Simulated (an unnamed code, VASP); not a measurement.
## One calculation of NaHF2, two programs

```
CELL_PARAMETERS angstrom
1.69729 0.97993 4.57083
-1.69729 0.97993 4.57083
0.00000 -1.95986 4.57083
ATOMIC_POSITIONS crystal
Na 0.00000 0.00000 0.00000
H 0.49793 0.49793 0.49793
F 0.58499 0.58499 0.58499
F 0.41708 0.41708 0.41708
```

Change from the starting cell: shortest bond scaled by 1.05, LAPW.

Alike in both runs: task single point; functional LDA; k mesh 7 × 7 × 7; occupations fermi-dirac, width 0.03 eV; no spin polarisation.

```csv
,VASP,unnamed code
version,VASP 6.6.1,unnamed code
potentials or method,"VASP PAW LDA potentials, release 64 (Na_pv, H, F), cutoff 520 eV","all-electron LAPW, scalar-relativistic"
```

The unnamed code gave:

* gap on the k mesh at the Fermi level (eV): 6.69
* pressure (GPa): -1.9
* traceless stress, the component that is largest in VASP (GPa): -1.44
* rms of the force components (eV/Å): 0.149

Task: Estimate VASP's values.

Result: gap on the k mesh at the Fermi level (eV): 6.67; pressure (GPa): -2.0; traceless stress, the component that is largest in VASP (GPa): -0.90; rms of the force components (eV/Å): 0.151.

LDA's correlation is that of Perdew and Zunger in VASP and of Perdew and Wang (1992) in the unnamed code. Atom by atom the forces differ by 0.036 eV/Å (rms over components). The unnamed code ran all-electron here, and VASP with PAW potentials.

How long it took:

|  | VASP | unnamed code |
| --- | --- | --- |
| wall time | not given | 16 s |
| run on | 1 core | 1 thread |
| processor | Intel Xeon Platinum 8488C (Sapphire Rapids) | AMD EPYC 9R45 (Zen 5) |
| launch command | `mpirun -np 1 vasp_std > vasp.out` | `dft run input.yaml --threads 1 --pin off --max-ram 3072MiB --backend cpu --events-out ev --progress --plain --runs-dir out` |

Each run was timed once on a host shared with other jobs, which can slow it. A run may also have computed things that aren't shown. The unnamed code was a development build.
